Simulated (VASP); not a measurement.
# Ba2CaGe2 (I4/mmm) in VASP: single point with PBE

Aim: the single point of Ba2CaGe2 with PBE.

All numbers are computed with VASP 6.6.1; they aren't measurements. Logs are shortened: lines on timing, memory, paths and dates and some standing lists are left out, and cuts for length are marked.

### Step 1. The cell of the first run

It takes space group I4/mmm (No. 139, tetragonal). The conventional cell has a = 4.882 Å, b = 4.882 Å, c = 12.582 Å, α = 90.00°, β = 90.00°, γ = 90.00°. Ge (site symmetry 4mm) has 1 Ge at 2.87 Å and 4 Ba at 2.98 Å and 4 Ca at 3.74 Å within 3.8 Å. Within 4.9 Å of Ca (site symmetry 4/mmm) lie 10 Ge at 3.74 to 4.86 Å and 8 Ba at 3.98 Å and 4 Ca at 4.88 Å. Ba (site symmetry -4m2) has 4 Ge at 2.98 Å and 4 Ba at 3.45 Å and 4 Ca at 3.98 Å within 4.0 Å.

### Step 2. Single point, PBE

INCAR

```
SYSTEM = Ba2CaGe2
PREC = Accurate
ENCUT = 520
EDIFF = 1E-7
ISMEAR = -1
SIGMA = 0.0893
LREAL = .FALSE.
LASPH = .TRUE.
NELM = 60
ALGO = Normal
ISIF = 2
LWAVE = .FALSE.
LCHARG = .TRUE.
GGA = PE
LELF = .TRUE.
LVHAR = .TRUE.
NBANDS = 37
```

KPOINTS

```
regular mesh
0
G
  8 8 8
  0 0 0
```

POSCAR

```
Ba2CaGe2
1.0
    0.0000000000      4.8820220000      0.0000000000
    4.8820220000      0.0000000000      0.0000000000
    2.4410110000      2.4410110000     -6.2909670000
Ge Ca Ba
2 1 2
Direct
    0.3860000000      0.3860000000      0.2280000000
    0.6140000000      0.6140000000      0.7720000000
    0.0000000000      0.0000000000      0.0000000000
    0.7500000000      0.2500000000      0.5000000000
    0.2500000000      0.7500000000      0.5000000000
```

Potentials or basis: VASP PAW PBE potentials, release 64 (Ge_d, Ca_sv, Ba_sv).

Command:

```bash
> cat potpaw_PBE.64/Ge_d/POTCAR potpaw_PBE.64/Ca_sv/POTCAR potpaw_PBE.64/Ba_sv/POTCAR > POTCAR
> mpirun -np 1 vasp_std > vasp.out
```

OUTCAR:

```text
SYSTEM = Ba2CaGe2
   PREC = Accurate
   ENCUT = 520
   EDIFF = 1E-7
   ISMEAR = -1
   LREAL = .FALSE.
   LASPH = .TRUE.
   NELM = 60
   ISIF = 2
   GGA = PE

 ion  position               nearest neighbor table
   1  0.386  0.386  0.228-   2 2.87   4 2.98   5 2.98   5 2.98   4 2.98
   2  0.614  0.614  0.772-   1 2.87   4 2.98   5 2.98   4 2.98   5 2.98
   3  0.000  0.000  0.000-
   4  0.750  0.250  0.500-   1 2.98   2 2.98   1 2.98   2 2.98   5 3.45   5 3.45   5 3.45   5 3.45

   5  0.250  0.750  0.500-   1 2.98   2 2.98   1 2.98   2 2.98   4 3.45   4 3.45   4 3.45   4 3.45

  LATTYP: Found a body centered tetragonal cell.
 ALAT       =     4.8820220000
 C/A-ratio  =     2.5771973170

  Lattice vectors:

 A1 = (  -2.4410110000,   2.4410110000,   6.2909670000)
 A2 = (   2.4410110000,  -2.4410110000,   6.2909670000)
 A3 = (   2.4410110000,   2.4410110000,  -6.2909670000)

Analysis of symmetry for initial positions (statically):
=====================================================================
 Subroutine PRICEL returns:
 Original cell was already a primitive cell.

 Routine SETGRP: Setting up the symmetry group for a
 body centered tetragonal supercell.

 Subroutine GETGRP returns: Found 16 space group operations
 (whereof 16 operations were pure point group operations)
 out of a pool of 16 trial point group operations.

The static configuration has the point symmetry D_4h.

Analysis of symmetry for dynamics (positions and initial velocities):
=====================================================================
 Subroutine PRICEL returns:
 Original cell was already a primitive cell.

 Routine SETGRP: Setting up the symmetry group for a
 body centered tetragonal supercell.

 Subroutine GETGRP returns: Found 16 space group operations
 (whereof 16 operations were pure point group operations)
 out of a pool of 16 trial point group operations.

The dynamic configuration has the point symmetry D_4h.

 Subroutine INISYM returns: Found 16 space group operations
 (whereof 16 operations are pure point group operations),
 and found     1 'primitive' translations

----------------------------------------------------------------------------------------

                                     Primitive cell

  volume of cell :     149.9398

  direct lattice vectors                    reciprocal lattice vectors
     0.000000000  4.882022000  0.000000000     0.000000000  0.204833161  0.079479037
     4.882022000  0.000000000  0.000000000     0.204833161  0.000000000  0.079479037
     2.441011000  2.441011000 -6.290967000     0.000000000  0.000000000 -0.158958074

  length of vectors
     4.882022000  4.882022000  7.175885674     0.219712406  0.219712406  0.158958074

  position of ions in fractional coordinates (direct lattice)
     0.386000000  0.386000000  0.228000000
     0.614000000  0.614000000  0.772000000
     0.000000000  0.000000000  0.000000000
     0.750000000  0.250000000  0.500000000
     0.250000000  0.750000000  0.500000000

  ion indices of the primitive-cell ions
   primitive index   ion index
                 1           1
                 2           2
                 3           3
                 4           4
                 5           5

----------------------------------------------------------------------------------------

 KPOINTS: regular mesh

Automatic generation of k-mesh.
 Grid dimensions read from file:
 generate k-points for:    8    8    8

 Generating k-lattice:

  Cartesian coordinates                     Fractional coordinates (reciprocal lattice)
     0.000000000  0.025604145  0.009934880     0.125000000  0.000000000  0.000000000
     0.025604145  0.000000000  0.009934880     0.000000000  0.125000000  0.000000000
     0.000000000  0.000000000 -0.019869759     0.000000000  0.000000000  0.125000000

  Length of vectors
     0.027464051  0.027464051  0.019869759

  Shift w.r.t. Gamma in fractional coordinates (k-lattice)
     0.000000000  0.000000000  0.000000000

 Subroutine IBZKPT returns following result:
 ===========================================

 Found     59 irreducible k-points:

 Following reciprocal coordinates:
            Coordinates               Weight
  0.000000  0.000000  0.000000      1.000000
  0.125000  0.000000  0.000000      8.000000
  0.250000  0.000000  0.000000      8.000000
  0.375000  0.000000  0.000000      8.000000
  0.500000  0.000000  0.000000      4.000000
  0.125000  0.125000  0.000000      8.000000
[... 16 lines left out ...]
  0.250000  0.000000  0.125000      4.000000
  0.375000  0.000000  0.125000      8.000000
 [... further k-points ...]
   k-points           NKPTS =     59   k-points in BZ     NKDIM =     59   number of bands    NBANDS=     37
   number of dos      NEDOS =    301   number of ions     NIONS =      5
   total plane-waves  NPLWV =  69984
   dimension x,y,z NGX =    36 NGY =   36 NGZ =   54
   dimension x,y,z NGXF=    72 NGYF=   72 NGZF=  108
   ions per type =               2   1   2
   NGX,Y,Z   is equivalent  to a cutoff of  12.26, 12.26, 12.51 a.u.
   NGXF,Y,Z  is equivalent  to a cutoff of  24.52, 24.52, 25.02 a.u.
 SYSTEM =  Ba2CaGe2
   PREC   = accura    normal or accurate (medium, high low for compatibility)
   ISTART =      0    job   : 0-new  1-cont  2-samecut
   ICHARG =      2    charge: 1-file 2-atom 10-const
   ISPIN  =      1    spin polarized calculation?
   LNONCOLLINEAR =      F non collinear calculations
   LSORBIT =      F    spin-orbit coupling
   LASPH  =      T    aspherical Exc in radial PAW
   ENCUT  =  520.0 eV  38.22 Ry    6.18 a.u.   9.08  9.08 13.34*2*pi/ulx,y,z
   NELM   =     60;   NELMIN=  2; NELMDL= -5     # of ELM steps
   EDIFF  = 0.1E-06   stopping-criterion for ELM
   LREAL  =      F    real-space projection
   EDIFFG = 0.1E-05   stopping-criterion for IOM
   NSW    =      0    number of steps for IOM
   IBRION =     -1    ionic relax: 0-MD 1-quasi-New 2-CG
   NFREE  =      0    steps in history (QN), initial steepest desc. (CG)
   ISIF   =      2    stress and relaxation
   ISYM   =      2    0-nonsym 1-usesym 2-fastsym
   POTIM  = 0.5000    time-step for ionic-motion
   TEBEG  =    0.0;   TEEND  =   0.0 temperature during run
   PSTRESS=    0.0 pullay stress
   NELECT =      58.0000    total number of electrons
   NUPDOWN=      -1.0000    fix difference up-down
   EMIN   =  10.00;   EMAX   =-10.00  energy-range for DOS
   EFERMI =   0.00;   METHOD = LEGACY
   ISMEAR =    -1;   SIGMA  =   0.09  broadening in eV -4-tet -1-fermi 0-gaus
   EFERMI_NEDOS =   21; number of points for ismear=-14 and -15
   IALGO  =     38    algorithm
   IMIX   =      4    mixing-type and parameters
     AMIX     =   0.40;   BMIX     =  1.00
     AMIX_MAG =   1.60;   BMIX_MAG =  1.00
  volume/ion in A,a.u.               =      29.99       202.37
  Fermi-wavevector in a.u.,A,eV,Ry     =   1.192830  2.254122 19.358959  1.422843
  Thomas-Fermi vector in A             =   2.328859
   LORBIT       =      0    0 simple, 1 ext, 2 COOP (PROOUT), +10 PAW based schemes
   GGA     = PE    functional components
   LHFCALC =     F    Hartree Fock is set to
   AEXX    =    0.0000 exact exchange contribution
   IVDW    =     0    specifies the selected vdW correction
   LEPSILON=     F    determine dielectric tensor
   LRPA    =     F    only Hartree local field effects (RPA)
 non-spin polarized calculation
  energy-cutoff  :      520.00
  volume of cell :      149.94
 maximum number of plane-waves:      4076
   NGX = 19   NGY = 19   NGZ = 27

 number of electron      57.9999989 magnetization

 Free energy of the ion-electron system (eV)
  ---------------------------------------------------
  ext. energy  EPLUGINS =         0.00000000
  ---------------------------------------------------
  free energy    TOTEN  =       -13.89684052 eV

  energy without entropy =      -13.79217897  energy(sigma->0) =      -13.84450975

 E-fermi :   3.7887     XC(G=0):  -9.3811

 val. band max:        3.7643597188   @ k =  -0.3750   0.0000   0.1250
 cond. band min:       3.7922281431   @ k =   0.5000   0.0000   0.0000
 fundamental gap:      0.0278684243
 Fermi energy:         3.7886792498

 k-point     1 :       0.0000    0.0000    0.0000
  band No.  band energies     occupation
      1     -38.2339      2.00000
      2     -24.1471      2.00000
      3     -23.6033      2.00000
      4     -20.2063      2.00000
      5     -20.1839      2.00000
      6     -20.1839      2.00000
[... 29 lines left out ...]
     36       6.5321      0.00000
     37       6.8500      0.00000

 k-point     2 :       0.1250    0.0000    0.0000
  band No.  band energies     occupation
      1     -38.2338      2.00000
      2     -24.1269      2.00000
      3     -23.6245      2.00000
      4     -20.2063      2.00000
      5     -20.1840      2.00000
      6     -20.1832      2.00000
[... 29 lines left out ...]
     36       6.4417      0.00000
     37       6.7544      0.00000

 k-point     3 :       0.2500    0.0000    0.0000
  band No.  band energies     occupation
      1     -38.2338      2.00000
      2     -24.0692      2.00000
      3     -23.6846      2.00000
      4     -20.2063      2.00000
      5     -20.1844      2.00000
      6     -20.1815      2.00000
[... 29 lines left out ...]
     36       6.3200      0.00000
     37       6.7828      0.00000

 k-point     4 :       0.3750    0.0000    0.0000
  band No.  band energies     occupation
      1     -38.2337      2.00000
      2     -23.9823      2.00000
      3     -23.7741      2.00000
      4     -20.2063      2.00000
      5     -20.1847      2.00000
      6     -20.1797      2.00000
[... 29 lines left out ...]
     36       6.4517      0.00000
     37       6.9439      0.00000
[... 683 lines left out ...]
      1     -38.2339      2.00000
      2     -24.1471      2.00000
      3     -23.6033      2.00000
      4     -20.2064      2.00000
      5     -20.1843      2.00000
      6     -20.1843      2.00000
[... 29 lines left out ...]
     36       6.5963      0.00000
     37       6.7086      0.00000

 k-point    23 :       0.2500    0.0000    0.1250
  band No.  band energies     occupation
      1     -38.2338      2.00000
      2     -24.0692      2.00000
      3     -23.6846      2.00000
      4     -20.2063      2.00000
      5     -20.1841      2.00000
      6     -20.1813      2.00000
[... 29 lines left out ...]
     36       6.3559      0.00000
     37       6.6845      0.00000

 k-point    24 :       0.3750    0.0000    0.1250
  band No.  band energies     occupation
      1     -38.2337      2.00000
      2     -23.9823      2.00000
      3     -23.7741      2.00000
      4     -20.2063      2.00000
      5     -20.1844      2.00000
      6     -20.1794      2.00000
[... 29 lines left out ...]
     36       6.4146      0.00000
     37       6.8178      0.00000

 [... further k-points ...]

------------------------ aborting loop because EDIFF is reached ----------------------------------------

  FORCE on cell =-STRESS in cart. coord.  units (eV):
  Direction    XX          YY          ZZ          XY          YZ          ZX
  --------------------------------------------------------------------------------------
  -------------------------------------------------------------------------------------
  Total        9.1931916      9.1931916      7.9255866      0.0000000      0.0000000      0.0000000
  in kB       98.2335912     98.2335912     84.6886341      0.0000000      0.0000000      0.0000000
  external PRESSURE =      93.7186055 kB  Pullay stress =       0.0000000 kB

 VOLUME and BASIS-vectors are now :
 -----------------------------------------------------------------------------
  energy-cutoff  :      520.00
  volume of cell :      149.94
      direct lattice vectors                 reciprocal lattice vectors
     0.000000000  4.882022000  0.000000000     0.000000000  0.204833161  0.079479037
     4.882022000  0.000000000  0.000000000     0.204833161  0.000000000  0.079479037
     2.441011000  2.441011000 -6.290967000     0.000000000  0.000000000 -0.158958074

 POSITION                                       TOTAL-FORCE (eV/Angst)
 -----------------------------------------------------------------------------------
      2.44101      2.44101     -1.43434        -0.000000      0.000000      3.211530
      4.88202      4.88202     -4.85663        -0.000000      0.000000     -3.211530
      0.00000      0.00000      0.00000        -0.000000      0.000000     -0.000000
      2.44101      4.88202     -3.14548         0.000000     -0.000000     -0.000000
      4.88202      2.44101     -3.14548        -0.000000     -0.000000     -0.000000
 -----------------------------------------------------------------------------------
    total drift:                                0.000000      0.000000     -0.000000

  FREE ENERGIE OF THE ION-ELECTRON SYSTEM (eV)
  ---------------------------------------------------
  free  energy   TOTEN  =       -13.8968405229 eV

  energy  without entropy=      -13.7921789719  energy(sigma->0) =      -13.84450975
```

Wall time 5.4 min (1 thread of Intel Xeon (Emerald Rapids), shared host); peak memory 0.47 GiB.

Results:

| Property | Result |
| --- | --- |
| Free energy | -13.8968 eV |
| Pressure | 9.4 GPa |
| Largest force | 3.212 eV/Å |
| Band gap on the k mesh | zero (bands 29 and 30 overlap by 0.75 eV) |

Forces in eV/Å, atoms in the order of the input:
```
Ge   0.000  0.000  3.212
Ge   0.000  0.000 -3.212
Ca   0.000  0.000  0.000
Ba   0.000  0.000  0.000
Ba   0.000  0.000  0.000
```

Stress tensor (GPa, compression positive):
```
9.82 0.00 0.00
0.00 9.82 0.00
0.00 0.00 8.47
```

Levels at points of the mesh, in eV from the Fermi level:
| k point | band 26 | band 27 | band 28 | band 29 | band 30 | band 31 | band 32 | band 33 |
| --- | --- | --- | --- | --- | --- | --- | --- | --- |
| (0.00, 0.00, 0.00) | -1.84 | -1.84 | -1.17 | 0.02 | 0.12 | 0.89 | 0.89 | 1.69 |
| (0.50, 0.00, 0.00) | -1.68 | -1.16 | -0.58 | -0.13 | 0.00 | 1.62 | 1.62 | 1.76 |
| (0.50, 0.50, 0.00) | -1.43 | -1.39 | -1.04 | 0.01 | 0.40 | 0.78 | 1.08 | 1.56 |
| (0.00, 0.00, 0.50) | -1.39 | -1.39 | -0.52 | -0.22 | -0.22 | 0.20 | 0.90 | 1.21 |

Caveat: the cell stands under pressure; spin-orbit coupling is left out, which moves the levels of the heavy elements; forces of over 1 eV/Å act on the atoms, so gaps and moduli don't describe the material at rest.

The gap in the log of VASP goes by the Fermi energy; the results here count the filled bands.